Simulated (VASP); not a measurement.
# ZnS (F-43m) in VASP: further runs

Aim: see how the results for ZnS move with the level of theory and the settings. Levels: B3LYP, HSE06. Tasks: single point.

Program: VASP 6.6.1. These are calculated values, not measurements. Logs are shortened: lines on timing, memory, paths and dates and some standing lists are left out, and cuts for length are marked.

**The experiment to reproduce.**

“Electronic, vibrational, and thermodynamic properties of ZnS (zincblende and rocksalt structure)”, 2009, arxiv:0911.5022 quotes, for a bulk crystal of ZnS at 19 K: band gap 3.85 eV (direct).

The results are compared with them further down.

## (1) The cell of the first run

The structure is cubic, space group F-43m (No. 216). Conventional cell: a = 5.404 Å, b = 5.404 Å, c = 5.404 Å, α = 90.00°, β = 90.00°, γ = 90.00°. Within 3.1 Å of Zn (site symmetry -43m) lie 4 S at 2.34 Å. Within 3.1 Å of S (site symmetry -43m) lie 4 Zn at 2.34 Å.

## (2) Single point, B3LYP

POSCAR reads:

```
ZnS
1.0
    0.0000000000      2.7020000000      2.7020000000
    2.7020000000      0.0000000000      2.7020000000
    2.7020000000      2.7020000000      0.0000000000
Zn S
1 1
Direct
    0.7500000000      0.7500000000      0.7500000000
    0.0000000000      0.0000000000      0.0000000000
```

INCAR.step1 reads:

```
ALGO = Normal
EDIFF = 1E-5
ENCUT = 520
GGA = PE
ISIF = 2
ISMEAR = -1
LASPH = T
LREAL = F
LWAVE = T
NBANDS = 16
NELM = 80
PREC = Accurate
SIGMA = 0.05
```

INCAR.step2 reads:

```
AEXX = 0.2
AGGAC = 0.81
AGGAX = 0.72
ALDAC = 0.19
ALGO = Normal
EDIFF = 1E-6
ENCUT = 520
GGA = B3
ISIF = 2
ISMEAR = -1
ISTART = 1
LASPH = T
LCHARG = T
LELF = T
LHFCALC = T
LREAL = F
LVHAR = T
LWAVE = F
NBANDS = 16
NELM = 80
PREC = Accurate
PRECFOCK = Normal
SIGMA = 0.05
```

KPOINTS reads:

```
k-points
0
Gamma
  5 5 5
```

Potentials or basis: VASP PAW PBE potentials, release 64 (Zn, S).

Started as:

```
cat potpaw_PBE.64/Zn/POTCAR potpaw_PBE.64/S/POTCAR > POTCAR
cp INCAR.step1 INCAR
mpirun -np 1 vasp_std > vasp.out
cp INCAR.step2 INCAR
mpirun -np 1 vasp_std > vasp.out
```

OUTCAR:

```text
AEXX = 0.2
   EDIFF = 1E-6
   ENCUT = 520
   GGA = B3
   ISIF = 2
   ISMEAR = -1
   ISTART = 1
   LASPH = T
   LHFCALC = T
   LREAL = F
   NELM = 80
   PREC = Accurate
   PRECFOCK = Normal

 ion  position               nearest neighbor table
   1  0.750  0.750  0.750-   2 2.34   2 2.34   2 2.34   2 2.34
   2  0.000  0.000  0.000-   1 2.34   1 2.34   1 2.34   1 2.34

  LATTYP: Found a face centered cubic cell.
 ALAT       =     5.4040000000

  Lattice vectors:

 A1 = (   0.0000000000,   2.7020000000,   2.7020000000)
 A2 = (   2.7020000000,   0.0000000000,   2.7020000000)
 A3 = (   2.7020000000,   2.7020000000,   0.0000000000)

Analysis of symmetry for initial positions (statically):
=====================================================================
 Subroutine PRICEL returns:
 Original cell was already a primitive cell.

 Routine SETGRP: Setting up the symmetry group for a
 face centered cubic supercell.

 Subroutine GETGRP returns: Found 24 space group operations
 (whereof 24 operations were pure point group operations)
 out of a pool of 48 trial point group operations.

The static configuration has the point symmetry T_d .

Analysis of symmetry for dynamics (positions and initial velocities):
=====================================================================
 Subroutine PRICEL returns:
 Original cell was already a primitive cell.

 Routine SETGRP: Setting up the symmetry group for a
 face centered cubic supercell.

 Subroutine GETGRP returns: Found 24 space group operations
 (whereof 24 operations were pure point group operations)
 out of a pool of 48 trial point group operations.

The dynamic configuration has the point symmetry T_d .

 Subroutine INISYM returns: Found 24 space group operations
 (whereof 24 operations are pure point group operations),
 and found     1 'primitive' translations

----------------------------------------------------------------------------------------

                                     Primitive cell

  volume of cell :      39.4535

  direct lattice vectors                    reciprocal lattice vectors
     0.000000000  2.702000000  2.702000000    -0.185048113  0.185048113  0.185048113
     2.702000000  0.000000000  2.702000000     0.185048113 -0.185048113  0.185048113
     2.702000000  2.702000000  0.000000000     0.185048113  0.185048113 -0.185048113
[... 73 lines left out ...]
   IBRION =     -1    ionic relax: 0-MD 1-quasi-New 2-CG
   NFREE  =      0    steps in history (QN), initial steepest desc. (CG)
   ISIF   =      2    stress and relaxation
   ISYM   =      3    0-nonsym 1-usesym 2-fastsym
   POTIM  = 0.5000    time-step for ionic-motion
   TEBEG  =    0.0;   TEEND  =   0.0 temperature during run
   PSTRESS=    0.0 pullay stress
   NELECT =      18.0000    total number of electrons
   NUPDOWN=      -1.0000    fix difference up-down
   EMIN   =  10.00;   EMAX   =-10.00  energy-range for DOS
   EFERMI =   0.00;   METHOD = LEGACY
   ISMEAR =    -1;   SIGMA  =   0.05  broadening in eV -4-tet -1-fermi 0-gaus
   EFERMI_NEDOS =   21; number of points for ismear=-14 and -15
   IALGO  =     38    algorithm
   IMIX   =      1    mixing-type and parameters
     AMIX     =   0.40;   BMIX     =  1.00
     AMIX_MAG =   1.60;   BMIX_MAG =  1.00
  volume/ion in A,a.u.               =      19.73       133.12
  Fermi-wavevector in a.u.,A,eV,Ry     =   1.260290  2.381602 21.610537  1.588330
  Thomas-Fermi vector in A             =   2.393807
   LORBIT       =      0    0 simple, 1 ext, 2 COOP (PROOUT), +10 PAW based schemes
   GGA     = B3    functional components
   LHFCALC =     T    Hartree Fock is set to
   PRECFOCK=normal    Normal, Fast or Accurate (Low or Medium for compatibility)
   ENCUT4O =  -1.0   cutoff for four orbital integrals eV
   NKREDX  =     1    reduce k-point grid by
   NKREDY  =     1    reduce k-point grid by
   NKREDZ  =     1    reduce k-point grid by
   AEXX    =    0.2000 exact exchange contribution
   HFSCREEN=    0.0000 screening length (either q_TF or 0.3 A-1)
   HFSCREENC=   0.0000 screening length for correlation (either q_TF or 0.3 A-1)
   ENCUTFOCK=  -1.0 apply spherical cutoff to Coloumb kernel
   IVDW    =     0    specifies the selected vdW correction
   LEPSILON=     F    determine dielectric tensor
   LRPA    =     F    only Hartree local field effects (RPA)
 non-spin polarized calculation
  energy-cutoff  :      520.00
  volume of cell :       39.45
 maximum number of plane-waves:      1073
  NGX = 24; NGY = 24; NGZ = 24

 number of electron      18.0000000 magnetization

 Free energy of the ion-electron system (eV)
  ---------------------------------------------------
  ext. energy  EPLUGINS =         0.00000000
  ---------------------------------------------------
  free energy    TOTEN  =        -7.62468725 eV

  energy without entropy =       -7.62468725  energy(sigma->0) =       -7.62468725

 E-fermi :   2.4644     XC(G=0):  -7.6913

 val. band max:        1.3995004310   @ k =   0.0000   0.0000   0.0000
 cond. band min:       5.0583241476   @ k =   0.0000   0.0000   0.0000
 fundamental gap:      3.6588237166
 Fermi energy:         2.4643615159

 k-point     1 :       0.0000    0.0000    0.0000
  band No.  band energies     occupation
      1     -12.6983      2.00000
      2      -6.2955      2.00000
      3      -6.2955      2.00000
      4      -6.2955      2.00000
      5      -5.8557      2.00000
      6      -5.8557      2.00000
[... 167 lines left out ...]
      3      -6.0898      2.00000
      4      -5.9345      2.00000
      5      -5.8399      2.00000
      6      -5.5471      2.00000
[... 8 lines left out ...]
     15      16.6765      0.00000
     16      18.9669      0.00000

------------------------ aborting loop because EDIFF is reached ----------------------------------------

  FORCE on cell =-STRESS in cart. coord.  units (eV):
  Direction    XX          YY          ZZ          XY          YZ          ZX
  --------------------------------------------------------------------------------------
  -------------------------------------------------------------------------------------
  Total        0.8846012      0.8846012      0.8846012     -0.0000000      0.0000000      0.0000000
  in kB       35.9229572     35.9229572     35.9229572     -0.0000000      0.0000000      0.0000000
  external PRESSURE =      35.9229572 kB  Pullay stress =       0.0000000 kB

 VOLUME and BASIS-vectors are now :
 -----------------------------------------------------------------------------
  energy-cutoff  :      520.00
  volume of cell :       39.45
      direct lattice vectors                 reciprocal lattice vectors
     0.000000000  2.702000000  2.702000000    -0.185048113  0.185048113  0.185048113
     2.702000000  0.000000000  2.702000000     0.185048113 -0.185048113  0.185048113
     2.702000000  2.702000000  0.000000000     0.185048113  0.185048113 -0.185048113

 POSITION                                       TOTAL-FORCE (eV/Angst)
 -----------------------------------------------------------------------------------
      4.05300      4.05300      4.05300         0.000000      0.000000      0.000000
      0.00000      0.00000      0.00000        -0.000000     -0.000000     -0.000000
 -----------------------------------------------------------------------------------
    total drift:                                0.000410      0.000258      0.000194

  FREE ENERGIE OF THE ION-ELECTRON SYSTEM (eV)
  ---------------------------------------------------
  free  energy   TOTEN  =        -7.6246872477 eV

  energy  without entropy=       -7.6246872476  energy(sigma->0) =       -7.62468725
```

OSZICAR.step1:

```text
N       E                     dE             d eps       ncg     rms          rms(c)
DAV:   1     0.781835708033E+02    0.78184E+02   -0.85764E+03   328   0.132E+03
DAV:   2    -0.236477416974E+01   -0.80548E+02   -0.74402E+02   368   0.255E+02
DAV:   3    -0.722362526583E+01   -0.48589E+01   -0.48320E+01   400   0.584E+01
DAV:   4    -0.726705339616E+01   -0.43428E-01   -0.43421E-01   384   0.571E+00
DAV:   5    -0.726749698960E+01   -0.44359E-03   -0.44357E-03   408   0.567E-01    0.684E+00
DAV:   6    -0.685676124868E+01    0.41074E+00   -0.73891E-01   472   0.301E+01    0.535E+00
DAV:   7    -0.683603048162E+01    0.20731E-01   -0.25567E-01   368   0.452E+00    0.273E+00
DAV:   8    -0.683539854218E+01    0.63194E-03   -0.52800E-03   432   0.870E-01    0.733E-01
DAV:   9    -0.683565565052E+01   -0.25711E-03   -0.12656E-03   352   0.286E-01    0.970E-02
DAV:  10    -0.683582884177E+01   -0.17319E-03   -0.23393E-04   368   0.136E-01    0.465E-02
DAV:  11    -0.683582040527E+01    0.84365E-05   -0.34644E-05   392   0.777E-02
   1 F= -.68358204E+01 E0= -.68358204E+01  d E =-.672630E-10
```

Run time: 34 min. Hardware: 1 thread of Intel Xeon 8259CL, shared host; peak memory 0.13 GiB.

What came out:

```
Free energy            : -7.6247 eV
Pressure               : 3.6 GPa
Band gap on the k mesh : 3.66 eV
```

Levels at points of the mesh, in eV from the valence-band top:
```
           k point  band 5  band 6  band 7  band 8  band 9  band 10  band 11  band 12  band 13  band 14
(0.00, 0.00, 0.00)   -7.26   -7.26    0.00    0.00    0.00     3.66     8.07     8.07     8.07    13.64
```

Caveat: the cell stands under pressure; the PAW data sets were made with another functional, which shifts forces and pressure a little.

## (3) Single point, B3LYP

This run uses another cell than the first one, of 20.12 Å³/atom.

POSCAR reads:

```
ZnS
1.0
    0.0000000000      2.7198945612      2.7198945612
    2.7198945612      0.0000000000      2.7198945612
    2.7198945612      2.7198945612      0.0000000000
Zn S
1 1
Direct
    0.7500000000      0.7500000000      0.7500000000
    0.0000000000      0.0000000000      0.0000000000
```

INCAR.step1 reads:

```
SYSTEM = ZnS
PREC = Accurate
ENCUT = 520
EDIFF = 1E-5
ISMEAR = -1
SIGMA = 0.05
LREAL = .FALSE.
LASPH = .TRUE.
NELM = 80
ALGO = Normal
ISIF = 2
LWAVE = .TRUE.
NBANDS = 16
GGA = PE
```

INCAR.step2 reads:

```
SYSTEM = ZnS
PREC = Accurate
ENCUT = 520
EDIFF = 1E-6
ISMEAR = -1
SIGMA = 0.05
LREAL = .FALSE.
LASPH = .TRUE.
NELM = 80
ALGO = Normal
ISIF = 2
LWAVE = .FALSE.
LCHARG = .TRUE.
GGA = B3
LHFCALC = .TRUE.
AEXX = 0.2
AGGAX = 0.72
AGGAC = 0.81
ALDAC = 0.19
PRECFOCK = Normal
LELF = .TRUE.
LVHAR = .TRUE.
NBANDS = 16
ISTART = 1
```

KPOINTS reads:

```
Automatic mesh
0
G
  5 5 5
  0 0 0
```

Potentials or basis: VASP PAW PBE potentials, release 64 (Zn, S).

Started as:

```
cat potpaw_PBE.64/Zn/POTCAR potpaw_PBE.64/S/POTCAR > POTCAR
cp INCAR.step1 INCAR
mpirun -np 1 vasp_std > vasp.out
cp INCAR.step2 INCAR
mpirun -np 1 vasp_std > vasp.out
```

Wall time 33 min (1 thread of Intel Xeon 8259CL, shared host); peak memory 0.16 GiB.

The run converged. Its results:

```yaml
Free_energy: -7.6401 eV
Pressure: 2.0 GPa
Band_gap_on_the_k_mesh: 3.56 eV
```

Levels at points of the mesh, in eV from the valence-band top:
```csv
k point,band 7,band 8,band 9,band 10,band 11,band 12
"(0.00, 0.00, 0.00)",0.00,0.00,0.00,3.56,8.08,8.08
```

Caveat: the PAW data sets were made with another functional, which shifts forces and pressure a little.

## (4) Single point, B3LYP

This run uses another cell than the first one, of 20.52 Å³/atom.

POSCAR reads:

```
ZnS
1.0
    0.0000000000      2.7375567091      2.7375567091
    2.7375567091      0.0000000000      2.7375567091
    2.7375567091      2.7375567091      0.0000000000
Zn S
1 1
Direct
    0.7500000000      0.7500000000      0.7500000000
    0.0000000000      0.0000000000      0.0000000000
```

INCAR.step1 reads:

```
ALGO = Normal ; EDIFF = 1E-5
ENCUT = 520 ; GGA = PE
ISIF = 2 ; ISMEAR = -1
LASPH = T ; LCHARG = F
LREAL = F ; LWAVE = T
NBANDS = 16 ; NELM = 80
PREC = Accurate ; SIGMA = 0.05
```

INCAR.step2 reads:

```
AEXX = 0.2 ; AGGAC = 0.81
AGGAX = 0.72 ; ALDAC = 0.19
ALGO = Normal ; EDIFF = 1E-6
ENCUT = 520 ; GGA = B3
ISIF = 2 ; ISMEAR = -1
ISTART = 1 ; LASPH = T
LCHARG = F ; LHFCALC = T
LREAL = F ; LWAVE = F
NBANDS = 16 ; NELM = 80
PREC = Accurate ; PRECFOCK = Normal
SIGMA = 0.05
```

KPOINTS reads:

```
k-points
0
Gamma
  5 5 5
```

Started as:

```
cat potpaw_PBE.64/Zn/POTCAR potpaw_PBE.64/S/POTCAR > POTCAR
cp INCAR.step1 INCAR
mpirun -np 1 vasp_std > vasp.out
cp INCAR.step2 INCAR
mpirun -np 1 vasp_std > vasp.out
```

It took 40 min on 1 thread of Intel Xeon 8259CL, shared host; peak memory 0.15 GiB.

Results (log left out):

| Quantity | Value |
| --- | --- |
| Free energy | -7.6480 eV |
| Pressure | 0.5 GPa |
| Band gap on the k mesh | 3.46 eV |

Levels at points of the mesh, in eV from the valence-band top:
```
           k point  band 7  band 8  band 9  band 10  band 11  band 12
(0.00, 0.00, 0.00)    0.00    0.00    0.00     3.46     8.08     8.08
```

Caveat: the PAW data sets were made with another functional, which shifts forces and pressure a little.

## (5) Single point, HSE06

This run uses another cell than the first one, of 19.98 Å³/atom.

POSCAR reads:

```
ZnS
1.0
    0.0000000000      2.7133027947      2.7133027947
    2.7133027947      0.0000000000      2.7133027947
    2.7133027947      2.7133027947      0.0000000000
Zn S
1 1
Direct
    0.7500000000      0.7500000000      0.7500000000
    0.0000000000      0.0000000000      0.0000000000
```

INCAR.step1 reads:

```
SYSTEM = ZnS
PREC     = Accurate       ! precision mode
ENCUT    = 520            ! plane-wave cutoff, eV
EDIFF    = 1E-5           ! SCF threshold, eV
ISMEAR   = -1             ! smearing method
SIGMA    = 0.05           ! smearing width, eV
LREAL    = .False.        ! projectors in reciprocal space
LASPH    = .True.         ! aspherical terms in the spheres
NELM     = 100            ! most SCF steps
ALGO     = Normal         ! electronic algorithm
ISIF     = 2              ! what is computed and relaxed
LWAVE    = .True.         ! write WAVECAR
NBANDS   = 16             ! bands
GGA      = PE             ! functional
```

INCAR.step2 reads:

```
SYSTEM = ZnS
PREC     = Accurate       ! precision mode
ENCUT    = 520            ! plane-wave cutoff, eV
EDIFF    = 1E-6           ! SCF threshold, eV
ISMEAR   = -1             ! smearing method
SIGMA    = 0.05           ! smearing width, eV
LREAL    = .False.        ! projectors in reciprocal space
LASPH    = .True.         ! aspherical terms in the spheres
NELM     = 100            ! most SCF steps
ALGO     = Normal         ! electronic algorithm
ISIF     = 2              ! what is computed and relaxed
LWAVE    = .False.        ! write WAVECAR
LCHARG   = .True.         ! write CHGCAR
GGA      = PE             ! functional
LHFCALC  = .True.         ! exact exchange
HFSCREEN = 0.2079         ! screening, 1/A
PRECFOCK = Normal       
LELF     = .True.         ! ELF
LVHAR    = .True.       
NBANDS   = 16             ! bands
ISTART   = 1
```

KPOINTS reads:

```
regular mesh
0
Gamma
  5 5 5
  0 0 0
```

Started as:

```
cat potpaw_PBE.64/Zn/POTCAR potpaw_PBE.64/S/POTCAR > POTCAR
cp INCAR.step1 INCAR
mpirun -np 1 vasp_std > vasp.out
cp INCAR.step2 INCAR
mpirun -np 1 vasp_std > vasp.out
```

Run time: 17 min. Hardware: 1 thread of AMD EPYC 7R13 (Zen 3), shared host; peak memory 0.25 GiB.

Results (log left out):

* Free energy: -8.3675 eV
* Pressure: 0.0 GPa
* Band gap on the k mesh: 3.27 eV

Levels at points of the mesh, in eV from the valence-band top:
```
           k point  band 6  band 7  band 8  band 9  band 10  band 11  band 12  band 13
(0.00, 0.00, 0.00)   -7.38    0.00    0.00    0.00     3.27     7.68     7.68     7.68
```

Caveat: the PAW data sets were made with another functional, which shifts forces and pressure a little.

## (6) The runs side by side

```tsv
level	cell	share of exact exchange	screening parameter	gap on the mesh (eV)	pressure (GPa)
B3LYP	a = 3.821 Å, angles 60.0°, 2 atoms	0.2	-	3.66	3.6
B3LYP	a = 3.847 Å, angles 60.0°, 2 atoms	0.2	-	3.56	2.0
B3LYP	a = 3.871 Å, angles 60.0°, 2 atoms	0.2	-	3.46	0.5
HSE06	a = 3.837 Å, angles 60.0°, 2 atoms	0.25	0.2079 1/Å	3.27	0.0
```

Alike in all rows: task single point; potentials or basis VASP PAW PBE potentials, release 64 (Zn, S); no spin polarisation; k mesh 5 × 5 × 5; cutoff (eV) 520; smearing fermi-dirac 0.05 eV.

Caveats: the PAW data sets were made with another functional, which shifts forces and pressure a little; the cell stands under pressure (at least some runs).

Absolute energies hang on the potentials; compare differences alone.

## (7) How close it comes

Step 4. A measured gap of ZnS is 3.85 eV (direct; 19 K; quoted in “Electronic, vibrational, and thermodynamic properties of ZnS (zincblende and rocksalt structure)”, 2009, arxiv:0911.5022); the calculated 3.46 eV misses it by -0.39 eV. The value is that of B3LYP, without temperature or zero-point motion.

Step 5. Measured gap of ZnS: 3.85 eV (direct; 19 K; quoted in “Electronic, vibrational, and thermodynamic properties of ZnS (zincblende and rocksalt structure)”, 2009, arxiv:0911.5022). This calculation gives 3.27 eV (-0.58 eV). The value is that of HSE06, without temperature or zero-point motion.
